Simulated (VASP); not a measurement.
# Fe (Im-3m) in VASP: further runs, part 2 of 2

VASP 6.6.1. Earlier steps stand in the parts before.

### Step 4. Single point, RPBE (11.63 Å³/atom)

This run uses another cell than the first one, of 11.63 Å³/atom.

INCAR reads:

```
SYSTEM = Fe
ALGO = Normal
EDIFF = 1E-6
ENCUT = 600
GGA = RP
GGA_COMPAT = .False.
ISIF = 2
ISMEAR = -1
LASPH = .True.
LCHARG = .False.
LREAL = .False.
LWAVE = .False.
NBANDS = 10
NELM = 120
PREC = Accurate
SIGMA = 0.1
```

KPOINTS reads:

```
k-points
0
Gamma
  26 26 26
  0 0 0
```

POSCAR reads:

```
Fe
1.0
   -1.4272552567      1.4272552567      1.4272552567
    1.4272552567     -1.4272552567      1.4272552567
    1.4272552567      1.4272552567     -1.4272552567
Fe
1
Direct
    0.0000000000      0.0000000000      0.0000000000
```

Potentials or basis: VASP PAW PBE potentials, release 64 (Fe).

Command:

```console
> cat potpaw_PBE.64/Fe/POTCAR > POTCAR
> mpirun -np 1 vasp_std > vasp.out
```

OUTCAR:

```text
SYSTEM = Fe
   EDIFF = 1E-6
   ENCUT = 600
   GGA = RP
   ISIF = 2
   ISMEAR = -1
   LASPH = .True.
   LREAL = .False.
   NELM = 120
   PREC = Accurate

 ion  position               nearest neighbor table
   1  0.000  0.000  0.000-

  LATTYP: Found a body centered cubic cell.
 ALAT       =     2.8545105134

  Lattice vectors:

 A1 = (  -1.4272552567,   1.4272552567,   1.4272552567)
 A2 = (   1.4272552567,  -1.4272552567,   1.4272552567)
 A3 = (   1.4272552567,   1.4272552567,  -1.4272552567)

Analysis of symmetry for initial positions (statically):
=====================================================================
 Subroutine PRICEL returns:
 Original cell was already a primitive cell.

 Routine SETGRP: Setting up the symmetry group for a
 body centered cubic supercell.

 Subroutine GETGRP returns: Found 48 space group operations
 (whereof 48 operations were pure point group operations)
 out of a pool of 48 trial point group operations.

The static configuration has the point symmetry O_h .

Analysis of symmetry for dynamics (positions and initial velocities):
=====================================================================
 Subroutine PRICEL returns:
 Original cell was already a primitive cell.

 Routine SETGRP: Setting up the symmetry group for a
 body centered cubic supercell.

 Subroutine GETGRP returns: Found 48 space group operations
 (whereof 48 operations were pure point group operations)
 out of a pool of 48 trial point group operations.

The dynamic configuration has the point symmetry O_h .

 Subroutine INISYM returns: Found 48 space group operations
 (whereof 48 operations are pure point group operations),
 and found     1 'primitive' translations

----------------------------------------------------------------------------------------

                                     Primitive cell

[... 110 lines left out ...]
  Fermi-wavevector in a.u.,A,eV,Ry     =   1.445162  2.730960 28.415672  2.088493
  Thomas-Fermi vector in A             =   2.563375
   LORBIT       =      0    0 simple, 1 ext, 2 COOP (PROOUT), +10 PAW based schemes
   GGA     = RP    functional components
   LHFCALC =     F    Hartree Fock is set to
   AEXX    =    0.0000 exact exchange contribution
   IVDW    =     0    specifies the selected vdW correction
   LEPSILON=     F    determine dielectric tensor
   LRPA    =     F    only Hartree local field effects (RPA)
 non-spin polarized calculation
  energy-cutoff  :      600.00
  volume of cell :       11.63
 maximum number of plane-waves:       402
   NGX =  9   NGY =  9   NGZ =  9

 number of electron       8.0000001 magnetization

 Free energy of the ion-electron system (eV)
  ---------------------------------------------------
  ext. energy  EPLUGINS =         0.00000000
  ---------------------------------------------------
  free energy    TOTEN  =        -7.21750083 eV

  energy without entropy =       -7.09545627  energy(sigma->0) =       -7.15647855

 E-fermi :   5.7613     XC(G=0): -12.9402

 val. band max:        5.7604058510   @ k =  -0.3077   0.3077   0.2692
 cond. band min:       5.7615772148   @ k =   0.1538   0.0000   0.0000
 fundamental gap:      0.0011713638
 Fermi energy:         5.7613360078

 k-point     1 :       0.0000    0.0000    0.0000
  band No.  band energies     occupation
      1      -2.5195      2.00000
      2       4.2240      2.00000
      3       4.2240      2.00000
      4       4.2240      2.00000
      5       5.7368      1.12231
      6       5.7368      1.12230
      7      30.3366      0.00000
      8      30.3366      0.00000
      9      30.3366      0.00000
     10      35.4398      0.00000
[... 287 lines left out ...]
 k-point    24 :       0.3846    0.0385    0.0000
  band No.  band energies     occupation
      1       1.3838      2.00000
      2       3.2060      2.00000
      3       5.0247      1.99874
      4       5.6956      1.31754
      5       5.9799      0.20216
      6       6.7479      0.00010
      7      15.2020      0.00000
      8      24.0618      0.00000
      9      26.1745      0.00000
     10      29.4034      0.00000

 [... further k-points ...]

------------------------ aborting loop because EDIFF is reached ----------------------------------------

  FORCE on cell =-STRESS in cart. coord.  units (eV):
  Direction    XX          YY          ZZ          XY          YZ          ZX
  --------------------------------------------------------------------------------------
  -------------------------------------------------------------------------------------
  Total       -1.1548978     -1.1548978     -1.1548978     -0.0000000      0.0000000      0.0000000
  in kB     -159.1069590   -159.1069590   -159.1069590     -0.0000000      0.0000000      0.0000000
  external PRESSURE =    -159.1069590 kB  Pullay stress =       0.0000000 kB

 VOLUME and BASIS-vectors are now :
 -----------------------------------------------------------------------------
  energy-cutoff  :      600.00
  volume of cell :       11.63
      direct lattice vectors                 reciprocal lattice vectors
    -1.427255257  1.427255257  1.427255257     0.000000000  0.350322759  0.350322759
     1.427255257 -1.427255257  1.427255257     0.350322759  0.000000000  0.350322759
     1.427255257  1.427255257 -1.427255257     0.350322759  0.350322759  0.000000000

 POSITION                                       TOTAL-FORCE (eV/Angst)
 -----------------------------------------------------------------------------------
      0.00000      0.00000      0.00000         0.000000      0.000000      0.000000
 -----------------------------------------------------------------------------------
    total drift:                                0.000000      0.000000      0.000000

  FREE ENERGIE OF THE ION-ELECTRON SYSTEM (eV)
  ---------------------------------------------------
  free  energy   TOTEN  =        -7.2175008291 eV

  energy  without entropy=       -7.0954562714  energy(sigma->0) =       -7.15647855
```

OSZICAR:

```text
N       E                     dE             d eps       ncg     rms          rms(c)
DAV:   1     0.196939449757E+02    0.19694E+02   -0.47010E+03 10592   0.114E+03
DAV:   2    -0.804409288669E+01   -0.27738E+02   -0.26519E+02 10320   0.138E+02
DAV:   3    -0.865069050598E+01   -0.60660E+00   -0.60052E+00 11510   0.255E+01
DAV:   4    -0.865344573536E+01   -0.27552E-02   -0.27545E-02 11060   0.159E+00
DAV:   5    -0.865346650005E+01   -0.20765E-04   -0.20764E-04 11156   0.133E-01    0.105E+01
DAV:   6    -0.737279645672E+01    0.12807E+01   -0.13434E+01 11094   0.554E+01    0.302E+00
DAV:   7    -0.723325794347E+01    0.13954E+00   -0.11019E+00 11176   0.149E+01    0.879E-01
DAV:   8    -0.722027586377E+01    0.12982E-01   -0.19102E-02 15368   0.151E+00    0.314E-01
DAV:   9    -0.721750001067E+01    0.27759E-02   -0.18421E-03 11380   0.319E-01    0.652E-02
DAV:  10    -0.721750899549E+01   -0.89848E-05   -0.80814E-06 11284   0.295E-02    0.387E-02
DAV:  11    -0.721750085625E+01    0.81392E-05   -0.80369E-07  6740   0.818E-03    0.155E-03
DAV:  12    -0.721750082910E+01    0.27155E-07   -0.26018E-08  5330   0.229E-03
   1 F= -.72175008E+01 E0= -.71564786E+01  d E =-.122045E+00
```

stdout:

```text
POSCAR found type information on POSCAR Fe
 POSCAR found :  1 types and       1 ions
 scaLAPACK will be used
 -----------------------------------------------------------------------------
|                                                                             |
|                                                                             |
|     You enforced a specific xc type in the INCAR file but a different       |
|     I HOPE YOU KNOW WHAT YOU ARE DOING!                                     |
|                                                                             |
 -----------------------------------------------------------------------------

 LDA part: xc-table for (Slater+PW92), standard interpolation
 POSCAR, INCAR and KPOINTS ok, starting setup
 FFT: planning ... GRIDC
 FFT: planning ... GRID_SOFT
 FFT: planning ... GRID
 WAVECAR not read
 entering main loop
```

It took 71 s on 1 thread of Intel Xeon 8481C, shared host; peak memory 0.19 GiB.

What came out:

- Free energy: -7.2175 eV
- Pressure: -15.9 GPa
- Band gap on the k mesh: zero (bands 4 and 5 overlap by 1.78 eV)

Caveat: the cell stands under tension; the PAW data sets were made with another functional, which shifts forces and pressure a little; the run has no spin polarisation.

### Step 5. The runs side by side

```tsv
cell	gap on the mesh (eV)	pressure (GPa)
a = 2.309 Å, angles 109.5°, 1 atom	none	41.2
a = 2.409 Å, angles 109.5°, 1 atom	none	-0.4
a = 2.472 Å, angles 109.5°, 1 atom	none	-15.9
```

Alike in all rows: task single point; level RPBE; potentials or basis VASP PAW PBE potentials, release 64 (Fe); no spin polarisation; k mesh 26 × 26 × 26; cutoff (eV) 600; smearing fermi-dirac 0.1 eV.

Caveats: the PAW data sets were made with another functional, which shifts forces and pressure a little; the run has no spin polarisation; the cell stands under pressure (at least some runs); the cell stands under tension (at least some runs).

Absolute energies hang on the potentials; compare differences alone.
